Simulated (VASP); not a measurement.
# CuSi16C16 (a cell with a defect) in VASP: a series of runs

CuSi16C16 (a cell with a defect) is run at these levels: LDA, PBE; tasks: single point.

Everything below comes from runs of VASP 6.6.1. Logs are shortened: lines on timing, memory, paths and dates and some standing lists are left out, and cuts for length are marked.

**1. The cell of the first run**

The cell holds a defect, 33 atoms: a = 7.586 Å, b = 7.586 Å, c = 7.586 Å, α = 109.47°, β = 109.47°, γ = 109.47°.

**2. Single point, LDA**

Contents of INCAR:

```
PREC = Accurate ; ENCUT = 520
EDIFF = 1E-6 ; ISMEAR = -1
SIGMA = 0.01 ; LREAL = Auto
LASPH = True ; NELM = 120
ALGO = Normal ; ISIF = 2
LWAVE = False ; LCHARG = True
LELF = True ; LVHAR = True
NBANDS = 92 ; NELECT = 138.0
GGA_COMPAT = False
```

Contents of KPOINTS:

```
Automatic mesh
0
Gamma
  1 1 1
  0.25 0.25 0.25
```

Contents of POSCAR:

```
CuSi16C16
1.0
   -4.3797050000      4.3797050000     -4.3797050000
    4.3797050000      4.3797050000      4.3797050000
    4.3797050000     -4.3797050000     -4.3797050000
Si C Cu
16 16 1
Direct
   -0.0000611600     -0.0005897000      0.7494415500
   -0.0000633300      0.2521065000      0.5248200700
   -0.0000512600      0.5277437200      0.2491721700
   -0.0000635900      0.7523391200     -0.0035165400
    0.2526226900      0.0050437700      0.5018802900
    0.2755477700      0.2520950600      0.2491768400
    0.2526366200      0.5047926600      0.0021156000
    0.2470023000      0.7518602700      0.7489366600
    0.5001743200     -0.0005930100      0.2491788600
    0.5001902900      0.2521026900     -0.0035055600
    0.4996949200      0.4991644800      0.7489347000
    0.4996919500      0.7518583600      0.4962460500
    0.7243184800     -0.0235409500     -0.0264385100
    0.7472428000      0.2520982600      0.7494281400
    0.7528721100      0.5047904500      0.5018731300
    0.7472524800      0.7523544000      0.2491941700
   -0.0000595200     -0.0013492700     -0.0042538200
   -0.0000639100      0.2520991500      0.7619467300
   -0.0000611900      0.5055609500      0.5026214300
   -0.0000632500      0.7648660600      0.2491767600
    0.2499335200      0.0021008900      0.7491870100
    0.2533841200      0.2521043800      0.5026320200
    0.2533868400      0.5055600000      0.2491816000
    0.2499372600      0.7520947200     -0.0008264900
    0.4999324500      0.0021016200      0.4991808600
    0.5126819300      0.2520983800      0.2491787100
    0.4999489600      0.5021021200     -0.0008162800
    0.4871841000      0.7393442300      0.7364263000
    0.7464919200     -0.0013385400      0.2492058300
    0.7464870200      0.2520805000     -0.0042704400
    0.7499370300      0.5020968500      0.7491808800
    0.7499435900      0.7521018700      0.4991928100
   -0.0000801600      0.2521233200      0.2491975200
```

Potentials or basis: VASP PAW LDA potentials, release 64 (Si, C, Cu).

The run is started by

```sh
cat potpaw_LDA.64/Si/POTCAR potpaw_LDA.64/C/POTCAR potpaw_LDA.64/Cu/POTCAR > POTCAR
mpirun -np 1 vasp_std > vasp.out
```

OUTCAR:

```text
PREC = Accurate
   ENCUT = 520
   EDIFF = 1E-6
   ISMEAR = -1
   LREAL = Auto
   LASPH = True
   NELM = 120
   ISIF = 2
   NELECT = 138.0

 ion  position               nearest neighbor table
   1  1.000  0.999  0.749-  17 1.87  18 1.89  21 1.89  32 1.89   2 2.96   4 3.06   8 3.06  15 3.06
                             5 3.10  12 3.10  16 3.10  10 3.10   6 3.10  13 3.10   7 3.13  14 3.13
   2  1.000  0.252  0.525-  18 1.80  29 1.99  22 1.99  19 1.99  33 2.09   7 2.96  14 2.96   1 2.96
                             5 3.10  15 3.10  16 3.10   8 3.10  11 3.10   9 3.10
   3  1.000  0.528  0.249-  20 1.80  23 1.98  19 1.99  30 1.99  33 2.09   4 2.96   5 2.96  16 2.96
                            12 3.10  14 3.10   7 3.10  10 3.10   8 3.10  15 3.10
   4  1.000  0.752  0.996-  17 1.87  20 1.89  31 1.89  24 1.89   3 2.96   1 3.06  15 3.06   8 3.06
                             9 3.10  14 3.10  11 3.10   7 3.10  13 3.10   6 3.10  16 3.13   5 3.13
   5  0.253  0.005  0.502-  22 1.87  20 1.89  21 1.89  25 1.89   3 2.96  11 3.06  10 3.06  14 3.06
                             8 3.10   1 3.10   9 3.10  12 3.10   2 3.10   6 3.10  16 3.13   4 3.13
   6  0.276  0.252  0.249-  26 1.80  17 1.98  22 1.99  23 1.99  33 2.09   9 2.96  10 2.96  15 2.96
                             1 3.10   5 3.10   4 3.10  11 3.10   7 3.10  12 3.10
   7  0.253  0.505  0.002-  23 1.87  18 1.89  24 1.89  27 1.89   2 2.96  12 3.06   9 3.06  16 3.06
                            11 3.10  10 3.10   8 3.10   4 3.10   3 3.10   6 3.10   1 3.13  14 3.13
   8  0.247  0.752  0.749-  19 1.87  28 1.89  21 1.89  24 1.89  13 2.96  15 3.06   4 3.06   1 3.06
                             5 3.10   9 3.10  10 3.10   7 3.10   2 3.10   3 3.10  12 3.13  11 3.13
   9  0.500  0.999  0.249-  29 1.87  26 1.89  25 1.89  24 1.89   6 2.96  16 3.06   7 3.06  12 3.06
[... 17 lines left out ...]
  19  1.000  0.506  0.503-   8 1.87  15 1.87   3 1.99   2 1.99  33 2.22
  20  1.000  0.765  0.249-   3 1.80   4 1.89  16 1.89   5 1.89
  21  0.250  0.002  0.749-   8 1.89   1 1.89   5 1.89  10 1.89
  22  0.253  0.252  0.503-   5 1.87  11 1.87   6 1.99   2 1.99  33 2.22
  23  0.253  0.506  0.249-  12 1.87   7 1.87   3 1.98   6 1.99  33 2.22
  24  0.250  0.752  0.999-   8 1.89   7 1.89   9 1.89   4 1.89
  25  0.500  0.002  0.499-   9 1.89  14 1.89  12 1.89   5 1.89
  26  0.513  0.252  0.249-   6 1.80  10 1.89   9 1.89  15 1.89
  27  0.500  0.502  0.999-  10 1.89  11 1.89   7 1.89  16 1.89
  28  0.487  0.739  0.736-  13 1.80  11 1.89  12 1.89   8 1.89
  29  0.746  0.999  0.249-  16 1.87   9 1.87   2 1.99  13 1.99  33 2.22
  30  0.746  0.252  0.996-  10 1.87  14 1.87  13 1.99   3 1.99  33 2.22
  31  0.750  0.502  0.749-   4 1.89  11 1.89  14 1.89  15 1.89
  32  0.750  0.752  0.499-  15 1.89   1 1.89  16 1.89  12 1.89
  33  1.000  0.252  0.249-   3 2.09   2 2.09  13 2.09   6 2.09  19 2.22  30 2.22  29 2.22  22 2.22
                            23 2.22  17 2.22

  LATTYP: Found a body centered cubic cell.
 ALAT       =     8.7594100000

  Lattice vectors:

 A1 = (  -4.3797050000,   4.3797050000,  -4.3797050000)
 A2 = (   4.3797050000,   4.3797050000,   4.3797050000)
 A3 = (   4.3797050000,  -4.3797050000,  -4.3797050000)

Analysis of symmetry for initial positions (statically):
[... 180 lines left out ...]
   IALGO  =     38    algorithm
   IMIX   =      4    mixing-type and parameters
     AMIX     =   0.40;   BMIX     =  1.00
     AMIX_MAG =   1.60;   BMIX_MAG =  1.00
  volume/ion in A,a.u.               =      10.18        68.72
  Fermi-wavevector in a.u.,A,eV,Ry     =   1.216848  2.299509 20.146406  1.480719
  Thomas-Fermi vector in A             =   2.352188
   LORBIT       =      0    0 simple, 1 ext, 2 COOP (PROOUT), +10 PAW based schemes
   GGA     = CA    functional components
   LHFCALC =     F    Hartree Fock is set to
   AEXX    =    0.0000 exact exchange contribution
   IVDW    =     0    specifies the selected vdW correction
   LEPSILON=     F    determine dielectric tensor
   LRPA    =     F    only Hartree local field effects (RPA)
 non-spin polarized calculation
  energy-cutoff  :      520.00
  volume of cell :      336.04
 maximum number of plane-waves:      9024
 NGX is ok and might be reduce to    56

 number of electron     138.0000001 magnetization

 Free energy of the ion-electron system (eV)
  ---------------------------------------------------
  ext. energy  EPLUGINS =         0.00000000
  ---------------------------------------------------
  free energy    TOTEN  =      -272.78572720 eV

  energy without entropy =     -272.78572720  energy(sigma->0) =     -272.78572720

 E-fermi :   8.6825     XC(G=0): -11.6577

 val. band max:        8.4176430804   @ k =   0.2500   0.2500   0.2500
 cond. band min:      11.6932062625   @ k =   0.2500   0.2500   0.2500
 fundamental gap:      3.2755631821
 Fermi energy:         8.6824893335

 k-point     1 :       0.2500    0.2500    0.2500
  band No.  band energies     occupation
      1      -5.9589      2.00000
      2      -5.8186      2.00000
      3      -5.8185      2.00000
      4      -5.8184      2.00000
      5      -3.2862      2.00000
      6      -3.2396      2.00000
[... 73 lines left out ...]
     80      11.9053      0.00000
     81      11.9054      0.00000
 [bands above 81 left out]

------------------------ aborting loop because EDIFF is reached ----------------------------------------

  FORCE on cell =-STRESS in cart. coord.  units (eV):
  Direction    XX          YY          ZZ          XY          YZ          ZX
  --------------------------------------------------------------------------------------
  -------------------------------------------------------------------------------------
  Total      -11.5507920    -11.5354812    -11.5411742      0.0133850      0.0041904      0.0106712
  in kB      -55.0716105    -54.9986122    -55.0257549      0.0638168      0.0199791      0.0508778
  external PRESSURE =     -55.0319925 kB  Pullay stress =       0.0000000 kB

 VOLUME and BASIS-vectors are now :
 -----------------------------------------------------------------------------
  energy-cutoff  :      520.00
  volume of cell :      336.04
      direct lattice vectors                 reciprocal lattice vectors
    -4.379705000  4.379705000 -4.379705000     0.000000000  0.114162940 -0.114162940
     4.379705000  4.379705000  4.379705000     0.114162940  0.114162940  0.000000000
     4.379705000 -4.379705000 -4.379705000     0.114162940  0.000000000 -0.114162940

 POSITION                                       TOTAL-FORCE (eV/Angst)
 -----------------------------------------------------------------------------------
      3.28002      5.47423     -3.28465         0.017456     -0.001742     -0.001123
     -0.97672      3.18502     -5.57383        -0.101123      0.102456      0.101818
     -0.97682      5.59954     -3.15942        -0.101188     -0.100684     -0.100113
      3.27990      3.31015     -5.44871         0.019447      0.005209      0.004687
      1.11376     -1.06958     -3.28241         0.003581      0.004461      0.020385
      0.98861      1.21960     -1.19404         0.102795     -0.101550      0.101996
[... 25 lines left out ...]
      2.19577      4.39220     -2.17686        -0.002101     -0.002112     -0.001106
     -2.18372      4.39217     -4.36654         0.000582      0.002489      0.002365
 -----------------------------------------------------------------------------------
    total drift:                               -0.025000     -0.071127     -0.072292

  FREE ENERGIE OF THE ION-ELECTRON SYSTEM (eV)
  ---------------------------------------------------
  free  energy   TOTEN  =      -272.7857271979 eV

  energy  without entropy=     -272.7857271979  energy(sigma->0) =     -272.78572720
```

stdout:

```text
POSCAR found type information on POSCAR SiC Cu
 POSCAR found :  3 types and      33 ions
 scaLAPACK will be used
 LDA part: xc-table for (Slater(with rela. corr.)+CA(PZ))
 , standard interpolation
 POSCAR, INCAR and KPOINTS ok, starting setup
 FFT: planning ... GRIDC
 FFT: planning ... GRID_SOFT
 FFT: planning ... GRID
 WAVECAR not read
 entering main loop
 the old and the new charge density differ
 old charge density:   139.00000 new  138.00000
    0.378E+01
```

Run time: 80 s. Hardware: 1 thread of Intel Xeon 8481C, shared host; peak memory 0.33 GiB.

Results:

- Free energy: -272.7857 eV
- Largest force: 0.178 eV/Å

Forces in eV/Å, atoms in the order of the input:
```
Si   0.017 -0.002 -0.001
Si  -0.101  0.102  0.102
Si  -0.101 -0.101 -0.100
Si   0.019  0.005  0.005
Si   0.004  0.004  0.020
Si   0.103 -0.102  0.102
Si   0.006 -0.019 -0.002
Si  -0.019 -0.002  0.003
Si  -0.003  0.023 -0.002
Si  -0.004  0.005 -0.018
Si  -0.004 -0.003  0.023
Si  -0.004 -0.017  0.005
Si   0.103  0.103 -0.102
Si   0.005 -0.003 -0.019
Si  -0.019  0.004 -0.002
Si   0.005  0.020  0.004
C    0.091 -0.004 -0.003
C   -0.025  0.031  0.029
C   -0.090 -0.005 -0.005
C   -0.025 -0.026 -0.026
C   -0.002 -0.001 -0.002
C   -0.002 -0.004  0.093
C    0.001 -0.094 -0.001
C   -0.002 -0.003 -0.002
C   -0.002 -0.003 -0.002
C    0.027 -0.025  0.027
C   -0.002 -0.003 -0.002
C    0.028  0.026 -0.025
C   -0.003  0.093 -0.004
C    0.003  0.002 -0.093
C   -0.002 -0.003 -0.002
C   -0.002 -0.002 -0.001
Cu   0.001  0.002  0.002
```

Levels at points of the mesh, in eV from the Fermi level:
| k point | band 67 | band 68 | band 69 | band 70 | band 71 | band 72 |
| --- | --- | --- | --- | --- | --- | --- |
| (0.25, 0.25, 0.25) | -0.97 | -0.26 | -0.26 | 3.01 | 3.01 | 3.01 |

Caveat: the k points lie up to 1.01 Å⁻¹ apart, too coarse for converged energies, forces and pressures; the cell carries a net charge on a neutralising background, which shifts energy and pressure; the cell is charged against a uniform background, so pressure and absolute levels hang on convention.

**3. Single point, PBE**

Contents of INCAR:

```
SYSTEM = CuSi16C16
ALGO = Normal
EDIFF = 1E-6
ENCUT = 520
GGA = PE
GGA_COMPAT = .FALSE.
ISIF = 2
ISMEAR = -1
LASPH = .TRUE.
LCHARG = .FALSE.
LREAL = Auto
LWAVE = .FALSE.
NBANDS = 92
NELECT = 138.0
NELM = 120
PREC = Accurate
SIGMA = 0.01
```

KPOINTS is that of step 2.

Contents of POSCAR:

```
CuSi16C16
1.0
   -4.3797050000      4.3797050000     -4.3797050000
    4.3797050000      4.3797050000      4.3797050000
    4.3797050000     -4.3797050000     -4.3797050000
Si C Cu
16 16 1
Direct
   -0.0000610772     -0.0005896516      0.7494415720
   -0.0000632463      0.2521065917      0.5248201648
   -0.0000512592      0.5277437636      0.2491721474
   -0.0000635888      0.7523391416     -0.0035164469
    0.2526226081      0.0050437187      0.5018802636
    0.2755477823      0.2520950612      0.2491768281
    0.2526366502      0.5047926744      0.0021156676
    0.2470023666      0.7518603422      0.7489367435
    0.5001743268     -0.0005929623      0.2491788831
    0.5001903096      0.2521027101     -0.0035056014
    0.4996948425      0.4991644414      0.7489346885
    0.4996919884      0.7518584014      0.4962460942
    0.7243185329     -0.0235409691     -0.0264385387
    0.7472427937      0.2520982578      0.7494281008
    0.7528721683      0.5047905053      0.5018731855
    0.7472524976      0.7523544394      0.2491941809
   -0.0000595931     -0.0013492918     -0.0042538253
   -0.0000639312      0.2520991711      0.7619467521
   -0.0000611913      0.5055608768      0.5026214094
   -0.0000632463      0.7648660127      0.2491767140
    0.2499335001      0.0021008264      0.7491869886
    0.2533841891      0.2521044226      0.5026320266
    0.2533868149      0.5055599635      0.2491816230
    0.2499372675      0.7520947187     -0.0008264255
    0.4999324155      0.0021016256      0.4991808809
    0.5126819044      0.2520983719      0.2491786547
    0.4999489692      0.5021020822     -0.0008162650
    0.4871840683      0.7393442024      0.7364263118
    0.7464919441     -0.0013385605      0.2492058255
    0.7464869209      0.2520804483     -0.0042704931
    0.7499370391      0.5020968307      0.7491808238
    0.7499436606      0.7521019110      0.4991928680
   -0.0000801424      0.2521232594      0.2491974916
```

Potentials or basis: VASP PAW PBE potentials, release 64 (Si, C, Cu).

The run is started by

```sh
cat potpaw_PBE.64/Si/POTCAR potpaw_PBE.64/C/POTCAR potpaw_PBE.64/Cu/POTCAR > POTCAR
mpirun -np 1 vasp_std > vasp.out
```

Wall time 90 s (1 thread of Intel Xeon 8481C, shared host); peak memory 0.41 GiB.

Results (log left out):

```
Free energy   : -246.0432 eV
Largest force : 0.014 eV/Å
```

Forces in eV/Å, atoms in the order of the input:
```
Si   0.002  0.003  0.004
Si   0.002  0.000 -0.001
Si   0.001  0.002  0.003
Si   0.004  0.001  0.000
Si  -0.001  0.000  0.005
Si   0.000  0.001 -0.001
Si   0.001 -0.004  0.003
Si  -0.004  0.003 -0.001
Si   0.002  0.008  0.003
Si   0.001  0.000 -0.002
Si   0.001  0.002  0.008
Si   0.001 -0.002  0.000
Si   0.001  0.001  0.001
Si   0.000  0.002 -0.004
Si  -0.004 -0.001  0.003
Si   0.000  0.005  0.000
C    0.001 -0.004 -0.004
C    0.008 -0.003 -0.005
C    0.000 -0.006 -0.005
C    0.009  0.008  0.008
C   -0.002 -0.001 -0.002
C   -0.002 -0.004  0.004
C    0.001 -0.004 -0.001
C   -0.002 -0.003 -0.003
C   -0.002 -0.003 -0.002
C   -0.007  0.009 -0.007
C   -0.002 -0.003 -0.002
C   -0.006 -0.008  0.009
C   -0.003  0.003 -0.005
C    0.003  0.002 -0.003
C   -0.002 -0.003 -0.003
C   -0.002 -0.002 -0.001
Cu   0.000  0.003  0.002
```

Levels at points of the mesh, in eV from the Fermi level:
| k point | band 65 | band 66 | band 67 | band 68 | band 69 | band 70 | band 71 | band 72 | band 73 | band 74 |
| --- | --- | --- | --- | --- | --- | --- | --- | --- | --- | --- |
| (0.25, 0.25, 0.25) | -1.00 | -1.00 | -1.00 | -0.26 | -0.26 | 3.06 | 3.06 | 3.06 | 3.07 | 3.07 |

Caveat: the k points lie up to 1.01 Å⁻¹ apart, too coarse for converged energies, forces and pressures; the cell carries a net charge on a neutralising background, which shifts energy and pressure; the cell is charged against a uniform background, so pressure and absolute levels hang on convention.

**4. Single point, PBE**

Contents of INCAR:

```
SYSTEM = CuSi16C16
PREC = Accurate
ENCUT = 520
EDIFF = 1E-6
ISMEAR = -1
SIGMA = 0.01
LREAL = Auto
LASPH = .TRUE.
NELM = 120
ALGO = Normal
ISIF = 2
LWAVE = .FALSE.
LCHARG = .FALSE.
GGA = PE
NBANDS = 92
NELECT = 138.0
GGA_COMPAT = .FALSE.
```

KPOINTS is that of step 3.

Contents of POSCAR:

```
CuSi16C16
1.0
   -4.3797050000      4.3797050000     -4.3797050000
    4.3797050000      4.3797050000      4.3797050000
    4.3797050000     -4.3797050000     -4.3797050000
Si C Cu
16 16 1
Direct
    0.0001586903      0.0002338999      0.7470405563
    0.0001509067      0.2472929427      0.5000031271
    0.0001507474      0.4999917842      0.2754004136
    0.0001483403      0.7756317021     -0.0002721978
    0.2472043938     -0.0002478361      0.4995070265
    0.2528459882      0.2529328113      0.2524367149
    0.2757647936      0.4999647542     -0.0002720520
    0.2528627049      0.7527028606      0.7527033423
    0.4999070634     -0.0002585947      0.2468167582
    0.5003990070      0.2472908499     -0.0002385752
    0.5003919402      0.4999757829      0.7470375629
    0.4998938549      0.7470467817      0.4995053977
    0.7474685656      0.0002476488     -0.0002309904
    0.7245213029      0.2243696992      0.7241448112
    0.7474580940      0.5000054781      0.5000092042
    0.7530883651      0.7526762928      0.2524410599
    0.0001467811      0.0127603655     -0.0002590527
    0.0001586710      0.2465547857      0.7463190368
    0.0001637822      0.5000094353      0.5125391901
    0.0001520273      0.7534313050      0.2531983349
    0.2501644927      0.0000024562      0.7497452094
    0.2501358456      0.2499818939      0.4997323419
    0.2535759643      0.4999829914      0.2531811982
    0.2535866354      0.7534231575     -0.0002574475
    0.4873879053     -0.0127618843      0.4870059104
    0.5001669964      0.2500016097      0.2497625373
    0.5129070991      0.4999880263     -0.0002485954
    0.5001585125      0.7499863760      0.7497527144
    0.7501574360     -0.0000072737      0.2497605757
    0.7467071296      0.2465562420     -0.0002368655
    0.7467235320      0.5000072235      0.7463232236
    0.7501462805      0.7499900055      0.4997584439
    0.0001673304      0.5000386502     -0.0002205108
```

The run is started by

```sh
cat potpaw_PBE.64/Si/POTCAR potpaw_PBE.64/C/POTCAR potpaw_PBE.64/Cu/POTCAR > POTCAR
mpirun -np 1 vasp_std > vasp.out
```

Wall time 2.8 min (1 thread of Intel Xeon 8481C, shared host); peak memory 0.41 GiB.

It converged, with:

```yaml
Free_energy: -246.0431 eV
Largest_force: 0.018 eV/Å
```

Forces in eV/Å, atoms in the order of the input:
```
Si   0.009 -0.005 -0.003
Si   0.010  0.004  0.005
Si   0.001 -0.001  0.000
Si   0.003 -0.001 -0.001
Si  -0.009  0.004 -0.005
Si  -0.003 -0.005  0.007
Si   0.002  0.000 -0.001
Si  -0.004 -0.010  0.004
Si   0.004 -0.007 -0.003
Si   0.006  0.008  0.005
Si   0.006 -0.004 -0.007
Si   0.005  0.004  0.007
Si  -0.005  0.006 -0.003
Si   0.000  0.000 -0.001
Si  -0.005  0.003 -0.009
Si  -0.005 -0.005  0.004
C    0.009  0.008  0.006
C    0.007 -0.001  0.000
C    0.010 -0.012 -0.009
C   -0.005  0.001  0.001
C   -0.002  0.001  0.000
C   -0.003  0.004  0.000
C   -0.001  0.002  0.003
C    0.002 -0.006  0.000
C   -0.009 -0.007  0.008
C   -0.003  0.001  0.001
C   -0.009  0.008 -0.006
C   -0.002  0.003  0.000
C   -0.003  0.002  0.001
C   -0.001  0.005 -0.001
C   -0.001 -0.001 -0.004
C   -0.003  0.004  0.002
Cu   0.000 -0.002 -0.001
```

Levels at points of the mesh, in eV from the Fermi level:
```tsv
k point	band 66	band 67	band 68	band 69	band 70	band 71	band 72	band 73
(0.25, 0.25, 0.25)	-0.99	-0.99	-0.26	-0.26	3.06	3.06	3.06	3.07
```

Caveat: the k points lie up to 1.01 Å⁻¹ apart, too coarse for converged energies, forces and pressures; the cell carries a net charge on a neutralising background, which shifts energy and pressure; the cell is charged against a uniform background, so pressure and absolute levels hang on convention.
